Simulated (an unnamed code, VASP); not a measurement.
Two plane-wave programs on Li2SbMo3

```xyz
6
Lattice="4.8089 0.0000 0.0000 -2.4044 4.1646 0.0000 0.0000 0.0000 10.9358" Properties=species:S:1:pos:R:3 pbc="T T T"
Li    0.0000    0.0000    2.7388
Li    0.0000    0.0000    8.1970
Sb    0.0000    0.0000    5.4679
Mo   -1.1621    3.4474    0.0000
Mo    0.0000    1.4345    0.0000
Mo    1.1621    3.4474    0.0000
```

Alike in both runs: task relaxation of cell and atoms; functional PBE; k mesh 12 × 12 × 4; occupations gaussian, width 0.1 eV; no spin polarisation.

```csv
,VASP,unnamed code
version,VASP 6.6.1,unnamed code
potentials or method,"VASP PAW PBE potentials, release 64 (Li_sv, Sb, Mo_sv)","scalar-relativistic, plane waves, PAW"
plane-wave cutoff (eV),600,420
valence electrons in the cell,53,63
```

```tsv
	VASP	unnamed code	unnamed code less VASP
gap on the k mesh at the Fermi level, each at its own relaxed structure (eV)	none	none	-
relaxed volume (Å³/atom)	36.70	36.64	-0.058
relaxed length of the cell vector where the two differ most in proportion (Å)	4.813	4.808	-0.0051
```

A gap of «none» marks a metal or a gap that the smearing closes. VASP's potentials hold 53 valence electrons a cell and the unnamed code's 63, so a difference there can come from the potentials and not from the codes. The unnamed code's warnings: stress scf threshold loose.

Spin-orbit coupling is off throughout. Noted on VASP's run: the cutoff is under 1.25 times that of the potentials, so the pressure is a little rough.

Cost of the runs:

|  | VASP | unnamed code |
| --- | --- | --- |
| wall time | not given | 152 s |
| run on | 1 core | 1 thread |
| processor | Intel Xeon 6975P-C (Granite Rapids) | Intel Xeon Platinum 8488C (Sapphire Rapids) |
| launch command | `mpirun -np 1 vasp_std > vasp.out` | `dft run input.yaml --threads 1 --pin off --max-ram 2560MiB --backend cpu --events-out ev --progress --plain --runs-dir out` |

Each time is that of a single run on a shared host, so it is rough. The unnamed code's time covers its whole relaxation, of 6 steps. The unnamed code was a development build. These times show the scale of the cost.
